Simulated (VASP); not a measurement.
# BeNiAg3 (Pm-3m) in VASP: further runs

The runs below take BeNiAg3 through single point, with r2SCAN.

All numbers are computed with VASP 6.6.1; they aren't measurements. Logs are shortened: lines on timing, memory, paths and dates and some standing lists are left out, and cuts for length are marked.

## Step 1: The cell of the first run

Symmetry: Pm-3m, No. 221, cubic system. Conventional cell: a = 4.160 Å, b = 4.160 Å, c = 4.160 Å, α = 90.00°, β = 90.00°, γ = 90.00°. Be (site symmetry m-3m) has 12 Ag at 2.94 Å and 8 Ni at 3.60 Å within 3.9 Å. Ni (site symmetry m-3m) has 6 Ag at 2.08 Å within 2.8 Å. Ag (site symmetry 4/mmm) has 2 Ni at 2.08 Å within 2.8 Å.

## Step 2: Single point, r2SCAN, collinear spin, ferromagnetic start

File POSCAR:

```
BeNiAg3
1.0
    4.1601690766      0.0000000000      0.0000000000
    0.0000000000      4.1601690766      0.0000000000
    0.0000000000      0.0000000000      4.1601690766
Be Ni Ag
1 1 3
Direct
    0.0000000000      0.0000000000      0.0000000000
    0.5000000000      0.5000000000      0.5000000000
    0.0000000000      0.5000000000      0.5000000000
    0.5000000000      0.0000000000      0.5000000000
    0.5000000000      0.5000000000      0.0000000000
```

File INCAR.step1:

```
PREC = Accurate
ENCUT = 660
ISMEAR = 0
SIGMA = 0.1
LREAL = False
LASPH = True
NELM = 200
ISPIN = 2
MAGMOM = 0 2 0 0 0
LMAXMIX = 4
NBANDS = 34
GGA = PE
ALGO = Normal
EDIFF = 1E-5
LWAVE = True
LCHARG = False
GGA_COMPAT = False
```

File INCAR.step2:

```
PREC = Accurate
ENCUT = 660
EDIFF = 1E-6
ISMEAR = 0
SIGMA = 0.1
LREAL = False
LASPH = True
NELM = 200
ALGO = Normal
ISIF = 2
LWAVE = False
LCHARG = False
ISPIN = 2
MAGMOM = 0 2 0 0 0
LORBIT = 11
LMAXMIX = 4
METAGGA = R2SCAN
LMIXTAU = True
NBANDS = 34
ISTART = 1
GGA_COMPAT = False
```

File KPOINTS:

```
Automatic mesh
0
Gamma
  4 4 4
```

Potentials or basis: VASP PAW PBE potentials, release 64 (Be, Ni, Ag).

Started as:

```
$ cat potpaw_PBE.64/Be/POTCAR potpaw_PBE.64/Ni/POTCAR potpaw_PBE.64/Ag/POTCAR > POTCAR
$ cp INCAR.step1 INCAR
$ mpirun -np 1 vasp_std > vasp.out
$ cp INCAR.step2 INCAR
$ mpirun -np 1 vasp_std > vasp.out
```

OUTCAR:

```text
PREC = Accurate
   ENCUT = 660
   EDIFF = 1E-6
   ISMEAR = 0
   LREAL = False
   LASPH = True
   NELM = 200
   ISIF = 2
   ISPIN = 2
   LORBIT = 11
   METAGGA = R2SCAN
   ISTART = 1

 ion  position               nearest neighbor table
   1  0.000  0.000  0.000-   3 2.94   4 2.94   5 2.94   3 2.94   4 2.94   3 2.94   5 2.94   3 2.94
                             4 2.94   5 2.94   4 2.94   5 2.94
   2  0.500  0.500  0.500-   3 2.08   4 2.08   5 2.08   5 2.08   4 2.08   3 2.08
   3  0.000  0.500  0.500-   2 2.08   2 2.08   4 2.94   5 2.94   1 2.94   5 2.94   1 2.94   4 2.94
                             1 2.94   1 2.94   4 2.94   5 2.94   5 2.94   4 2.94
   4  0.500  0.000  0.500-   2 2.08   2 2.08   3 2.94   5 2.94   1 2.94   5 2.94   1 2.94   3 2.94
                             5 2.94   5 2.94   1 2.94   3 2.94   1 2.94   3 2.94
   5  0.500  0.500  0.000-   2 2.08   2 2.08   3 2.94   4 2.94   1 2.94   3 2.94   4 2.94   1 2.94
                             4 2.94   4 2.94   1 2.94   3 2.94   3 2.94   1 2.94

  LATTYP: Found a simple cubic cell.
 ALAT       =     4.1601690766

  Lattice vectors:

 A1 = (   4.1601690766,   0.0000000000,   0.0000000000)
 A2 = (   0.0000000000,   4.1601690766,   0.0000000000)
 A3 = (   0.0000000000,   0.0000000000,   4.1601690766)

Analysis of symmetry for initial positions (statically):
=====================================================================
 Subroutine PRICEL returns:
 Original cell was already a primitive cell.

 Routine SETGRP: Setting up the symmetry group for a
 simple cubic supercell.

 Subroutine GETGRP returns: Found 48 space group operations
 (whereof 48 operations were pure point group operations)
 out of a pool of 48 trial point group operations.

The static configuration has the point symmetry O_h .

Analysis of symmetry for dynamics (positions and initial velocities):
=====================================================================
 Subroutine PRICEL returns:
 Original cell was already a primitive cell.

 Routine SETGRP: Setting up the symmetry group for a
 simple cubic supercell.

 Subroutine GETGRP returns: Found 48 space group operations
 (whereof 48 operations were pure point group operations)
 out of a pool of 48 trial point group operations.

The dynamic configuration has the point symmetry O_h .

Analysis of structural, dynamic, and magnetic symmetry:
=====================================================================
 Subroutine PRICEL returns:
 Original cell was already a primitive cell.

 Routine SETGRP: Setting up the symmetry group for a
 simple cubic supercell.

 Subroutine GETGRP returns: Found 48 space group operations
 (whereof 48 operations were pure point group operations)
 out of a pool of 48 trial point group operations.

[... 128 lines left out ...]
   NGX = 17   NGY = 17   NGZ = 17

 number of electron      44.9999996 magnetization      -0.0000700

 number of electron      44.9999996 magnetization       0.0004441

 Free energy of the ion-electron system (eV)
  ---------------------------------------------------
  ext. energy  EPLUGINS =         0.00000000
  ---------------------------------------------------
  free energy    TOTEN  =       -70.78162634 eV

  energy without entropy =      -70.76259954  energy(sigma->0) =      -70.77211294

 E-fermi :   8.5784     XC(G=0): -12.7326

 val. band max:        8.5545875074   @ k =   0.0000   0.0000   0.0000
 cond. band min:       8.6550463129   @ k =   0.2500   0.2500   0.2500
 fundamental gap:      0.1004588055
 Fermi energy:         8.5783911310

 spin component 1

 k-point     1 :       0.0000    0.0000    0.0000
  band No.  band energies     occupation
      1      -0.8833      1.00000
      2       0.5366      1.00000
      3       0.5366      1.00000
      4       0.5366      1.00000
      5       0.7589      1.00000
      6       1.2556      1.00000
[... 359 lines left out ...]
     33      25.0407      0.00000
     34      25.0407      0.00000
 Fermi energy:         8.5783911310

 spin component 2

 k-point     1 :       0.0000    0.0000    0.0000
  band No.  band energies     occupation
      1      -0.8833      1.00000
      2       0.5367      1.00000
      3       0.5367      1.00000
      4       0.5367      1.00000
      5       0.7589      1.00000
      6       1.2557      1.00000
[... 359 lines left out ...]
     33      25.0407      0.00000
     34      25.0407      0.00000

------------------------ aborting loop because EDIFF is reached ----------------------------------------

  FORCE on cell =-STRESS in cart. coord.  units (eV):
  Direction    XX          YY          ZZ          XY          YZ          ZX
  --------------------------------------------------------------------------------------
  -------------------------------------------------------------------------------------
  Total       23.9062612     23.9062612     23.9062612      0.0000000     -0.0000000      0.0000000
  in kB      531.9726414    531.9726414    531.9726414      0.0000000     -0.0000000      0.0000000
  external PRESSURE =     531.9726414 kB  Pullay stress =       0.0000000 kB

 VOLUME and BASIS-vectors are now :
 -----------------------------------------------------------------------------
  energy-cutoff  :      660.00
  volume of cell :       72.00
      direct lattice vectors                 reciprocal lattice vectors
     4.160169077  0.000000000  0.000000000     0.240374846  0.000000000  0.000000000
     0.000000000  4.160169077  0.000000000     0.000000000  0.240374846  0.000000000
     0.000000000  0.000000000  4.160169077     0.000000000  0.000000000  0.240374846

 POSITION                                       TOTAL-FORCE (eV/Angst)
 -----------------------------------------------------------------------------------
      0.00000      0.00000      0.00000         0.000000      0.000000      0.000000
      2.08008      2.08008      2.08008         0.000000      0.000000      0.000000
      0.00000      2.08008      2.08008         0.000000      0.000000      0.000000
      2.08008      0.00000      2.08008         0.000000      0.000000      0.000000
      2.08008      2.08008      0.00000         0.000000      0.000000      0.000000
 -----------------------------------------------------------------------------------
    total drift:                                0.000000      0.000000      0.000000

  FREE ENERGIE OF THE ION-ELECTRON SYSTEM (eV)
  ---------------------------------------------------
  free  energy   TOTEN  =       -70.7816263407 eV

  energy  without entropy=      -70.7625995422  energy(sigma->0) =      -70.77211294

 total charge

# of ion       s       p       d       tot
------------------------------------------
    1        0.352   0.299   0.000   0.651
    2        0.775   0.726   8.999  10.500
    3        0.563   0.469   9.215  10.247
    4        0.563   0.469   9.215  10.247
    5        0.563   0.469   9.215  10.247
--------------------------------------------------
tot          2.815   2.433  36.644  41.892

 magnetization (x)

# of ion       s       p       d       tot
------------------------------------------
    1        0.000   0.000   0.000   0.000
    2       -0.000   0.000   0.000   0.000
    3        0.000   0.000   0.000   0.000
    4        0.000   0.000   0.000   0.000
    5        0.000   0.000   0.000   0.000
--------------------------------------------------
tot          0.000   0.000   0.000   0.001
```

OUTCAR.step1:

```text
PREC = Accurate
   ENCUT = 660
   ISMEAR = 0
   LREAL = False
   LASPH = True
[... 981 lines left out ...]
      2.08008      2.08008      2.08008         0.000000      0.000000      0.000000
      0.00000      2.08008      2.08008         0.000000      0.000000      0.000000
      2.08008      0.00000      2.08008         0.000000      0.000000      0.000000
      2.08008      2.08008      0.00000         0.000000      0.000000      0.000000
 -----------------------------------------------------------------------------------
    total drift:                                0.000000      0.000000      0.000000

  FREE ENERGIE OF THE ION-ELECTRON SYSTEM (eV)
  ---------------------------------------------------
  free  energy   TOTEN  =        -7.7274627549 eV

  energy  without entropy=       -7.7046647017  energy(sigma->0) =       -7.71606373
```

Wall time 8.4 min (1 thread of Intel Xeon 8259CL, shared host); peak memory 0.29 GiB.

Results:

```yaml
Free_energy: -70.7816 eV
Pressure: 53.2 GPa
Net_moment: 0.00 μB per cell
Valence_electrons_inside_the_program's_atomic_spheres: Be 0.65; Ni 10.50; Ag 10.25
```

Caveat: the k points lie up to 0.38 Å⁻¹ apart; the moments typed at the start vanished in this run; the PAW data sets were made with another functional, which shifts forces and pressure a little.

## Step 3: Single point, r2SCAN

This run uses another cell than the first one, of 20.32 Å³/atom.

POSCAR: that of step 2 with these lines changed.

```diff
@@ -2,5 +2,5 @@
 1.0
-    4.1601690766      0.0000000000      0.0000000000
-    0.0000000000      4.1601690766      0.0000000000
-    0.0000000000      0.0000000000      4.1601690766
+    4.6665900056      0.0000000000      0.0000000000
+    0.0000000000      4.6665900056      0.0000000000
+    0.0000000000      0.0000000000      4.6665900056
 Be Ni Ag
```

File INCAR.step1:

```
PREC = Accurate ; ENCUT = 660
ISMEAR = 0 ; SIGMA = 0.1
LREAL = False ; LASPH = True
NELM = 120 ; NBANDS = 30
GGA = PE ; ALGO = Normal
EDIFF = 1E-5 ; LWAVE = True
LCHARG = False ; GGA_COMPAT = False
```

File INCAR.step2:

```
PREC = Accurate ; ENCUT = 660
EDIFF = 1E-6 ; ISMEAR = 0
SIGMA = 0.1 ; LREAL = False
LASPH = True ; NELM = 120
ALGO = Normal ; ISIF = 2
LWAVE = False ; LCHARG = False
METAGGA = R2SCAN ; LMIXTAU = True
NBANDS = 30 ; ISTART = 1
GGA_COMPAT = False
```

File KPOINTS:

```
regular mesh
0
Gamma
  8 8 8
```

Potentials or basis: VASP PAW PBE potentials, release 64 (Be, Ni, Ag).

Started as:

```
$ cat potpaw_PBE.64/Be/POTCAR potpaw_PBE.64/Ni/POTCAR potpaw_PBE.64/Ag/POTCAR > POTCAR
$ cp INCAR.step1 INCAR
$ mpirun -np 1 vasp_std > vasp.out
$ cp INCAR.step2 INCAR
$ mpirun -np 1 vasp_std > vasp.out
```

OUTCAR:

```text
PREC = Accurate
   ENCUT = 660
   EDIFF = 1E-6
   ISMEAR = 0
   LREAL = False
   LASPH = True
   NELM = 120
   ISIF = 2
   METAGGA = R2SCAN
   ISTART = 1

 ion  position               nearest neighbor table
   1  0.000  0.000  0.000-
   2  0.500  0.500  0.500-   3 2.33   4 2.33   5 2.33   5 2.33   4 2.33   3 2.33
   3  0.000  0.500  0.500-   2 2.33   2 2.33   5 3.30   5 3.30   4 3.30   4 3.30   4 3.30   5 3.30
                             5 3.30   4 3.30
   4  0.500  0.000  0.500-   2 2.33   2 2.33   5 3.30   5 3.30   3 3.30   3 3.30   5 3.30   5 3.30
                             3 3.30   3 3.30
   5  0.500  0.500  0.000-   2 2.33   2 2.33   4 3.30   3 3.30   3 3.30   4 3.30   4 3.30   4 3.30
                             3 3.30   3 3.30

  LATTYP: Found a simple cubic cell.
 ALAT       =     4.6665900056

  Lattice vectors:

 A1 = (   4.6665900056,   0.0000000000,   0.0000000000)
 A2 = (   0.0000000000,   4.6665900056,   0.0000000000)
 A3 = (   0.0000000000,   0.0000000000,   4.6665900056)

Analysis of symmetry for initial positions (statically):
=====================================================================
 Subroutine PRICEL returns:
 Original cell was already a primitive cell.

 Routine SETGRP: Setting up the symmetry group for a
 simple cubic supercell.

 Subroutine GETGRP returns: Found 48 space group operations
 (whereof 48 operations were pure point group operations)
 out of a pool of 48 trial point group operations.

The static configuration has the point symmetry O_h .

Analysis of symmetry for dynamics (positions and initial velocities):
=====================================================================
 Subroutine PRICEL returns:
 Original cell was already a primitive cell.

 Routine SETGRP: Setting up the symmetry group for a
 simple cubic supercell.

 Subroutine GETGRP returns: Found 48 space group operations
 (whereof 48 operations were pure point group operations)
 out of a pool of 48 trial point group operations.

The dynamic configuration has the point symmetry O_h .

[... 127 lines left out ...]
  Thomas-Fermi vector in A             =   2.381919
   LORBIT       =      0    0 simple, 1 ext, 2 COOP (PROOUT), +10 PAW based schemes
   METAGGA = R2SCAN    functional components
   LHFCALC =     F    Hartree Fock is set to
   AEXX    =    0.0000 exact exchange contribution
   IVDW    =     0    specifies the selected vdW correction
   LEPSILON=     F    determine dielectric tensor
   LRPA    =     F    only Hartree local field effects (RPA)
 non-spin polarized calculation
 Gauss-broadening in eV      SIGMA  =   0.10
  energy-cutoff  :      660.00
  volume of cell :      101.62
 maximum number of plane-waves:      3948
 NGX is ok and might be reduce to    40

 number of electron      45.0000008 magnetization

 Free energy of the ion-electron system (eV)
  ---------------------------------------------------
  ext. energy  EPLUGINS =         0.00000000
  ---------------------------------------------------
  free energy    TOTEN  =       -74.29274286 eV

  energy without entropy =      -74.27406200  energy(sigma->0) =      -74.28340243

 E-fermi :   4.4872     XC(G=0): -10.6984

 val. band max:        4.4694679354   @ k =   0.5000   0.3750   0.2500
 cond. band min:       4.5123959649   @ k =   0.1250   0.1250   0.0000
 fundamental gap:      0.0429280295
 Fermi energy:         4.4871598045

 k-point     1 :       0.0000    0.0000    0.0000
  band No.  band energies     occupation
      1      -2.6089      2.00000
      2      -1.0829      2.00000
      3      -1.0284      2.00000
      4      -1.0284      2.00000
      5      -1.0284      2.00000
      6      -0.6711      2.00000
[... 781 lines left out ...]
     29      10.6639      0.00000
     30      11.7719      0.00000

 [... further k-points ...]

------------------------ aborting loop because EDIFF is reached ----------------------------------------

  FORCE on cell =-STRESS in cart. coord.  units (eV):
  Direction    XX          YY          ZZ          XY          YZ          ZX
  --------------------------------------------------------------------------------------
  -------------------------------------------------------------------------------------
  Total        0.0549120      0.0549120      0.0549120     -0.0000000     -0.0000000      0.0000000
  in kB        0.8657237      0.8657237      0.8657237     -0.0000000     -0.0000000      0.0000000
  external PRESSURE =       0.8657237 kB  Pullay stress =       0.0000000 kB

 VOLUME and BASIS-vectors are now :
 -----------------------------------------------------------------------------
  energy-cutoff  :      660.00
  volume of cell :      101.62
      direct lattice vectors                 reciprocal lattice vectors
     4.666590006  0.000000000  0.000000000     0.214289234  0.000000000  0.000000000
     0.000000000  4.666590006  0.000000000     0.000000000  0.214289234  0.000000000
     0.000000000  0.000000000  4.666590006     0.000000000  0.000000000  0.214289234

 POSITION                                       TOTAL-FORCE (eV/Angst)
 -----------------------------------------------------------------------------------
      0.00000      0.00000      0.00000         0.000000      0.000000      0.000000
      2.33330      2.33330      2.33330         0.000000      0.000000      0.000000
      0.00000      2.33330      2.33330         0.000000      0.000000      0.000000
      2.33330      0.00000      2.33330         0.000000      0.000000      0.000000
      2.33330      2.33330      0.00000         0.000000      0.000000      0.000000
 -----------------------------------------------------------------------------------
    total drift:                               -0.000000     -0.000000     -0.000000

  FREE ENERGIE OF THE ION-ELECTRON SYSTEM (eV)
  ---------------------------------------------------
  free  energy   TOTEN  =       -74.2927428591 eV

  energy  without entropy=      -74.2740619995  energy(sigma->0) =      -74.28340243
```

OSZICAR.step1:

```text
N       E                     dE             d eps       ncg     rms          rms(c)
DAV:   1     0.332212870321E+03    0.33221E+03   -0.24265E+04  2100   0.179E+03
DAV:   2     0.401447787852E+01   -0.32820E+03   -0.30864E+03  2148   0.359E+02
DAV:   3    -0.124929140097E+02   -0.16507E+02   -0.15913E+02  2406   0.935E+01
DAV:   4    -0.127502019422E+02   -0.25729E+00   -0.25697E+00  2252   0.114E+01
DAV:   5    -0.127546121370E+02   -0.44102E-02   -0.44098E-02  2572   0.154E+00    0.104E+01
DAV:   6    -0.125265198675E+02    0.22809E+00   -0.86374E+00  3118   0.357E+01    0.145E+01
DAV:   7    -0.121546244924E+02    0.37190E+00   -0.14576E+01  2774   0.293E+01    0.783E+00
DAV:   8    -0.117438773087E+02    0.41075E+00   -0.90333E-01  2786   0.119E+01    0.352E+00
DAV:   9    -0.117195047036E+02    0.24373E-01   -0.72948E-01  3064   0.701E+00    0.202E+00
DAV:  10    -0.116945515569E+02    0.24953E-01   -0.20742E-01  2934   0.368E+00    0.381E-01
DAV:  11    -0.116940409310E+02    0.51063E-03   -0.32712E-03  2488   0.427E-01    0.195E-01
DAV:  12    -0.116938433694E+02    0.19756E-03   -0.58072E-04  2466   0.208E-01    0.750E-02
DAV:  13    -0.116938122093E+02    0.31160E-04   -0.91757E-05  2098   0.670E-02    0.286E-02
DAV:  14    -0.116938066131E+02    0.55963E-05   -0.49781E-05  1352   0.500E-02
   1 F= -.11693807E+02 E0= -.11683433E+02  d E =-.207466E-01
```

It took 14 min on 1 thread of Intel Xeon 8259CL, shared host; peak memory 0.36 GiB.

What came out:

```
Free energy            : -74.2927 eV
Pressure               : 0.1 GPa
Band gap on the k mesh : zero (an odd number of electrons rules out a gap without spin polarisation)
```

Levels at points of the mesh, in eV from the Fermi level:
```
           k point  band 19  band 20  band 21  band 22  band 23  band 24  band 25  band 26
(0.00, 0.00, 0.00)    -0.08    -0.08    -0.08     0.39     0.39     0.39     1.79     4.58
(0.50, 0.00, 0.00)    -0.44    -0.44    -0.28    -0.09     2.27     2.80     2.80     3.05
(0.50, 0.50, 0.00)    -1.61    -1.10    -0.71    -0.71    -0.45    -0.45     3.74     5.02
(0.50, 0.50, 0.50)    -1.75    -1.13    -1.13    -0.09     0.45     0.45     0.45     0.66
```

Caveat: the PAW data sets were made with another functional, which shifts forces and pressure a little.

The gap in the log of VASP goes by the Fermi energy; the results here count the filled bands.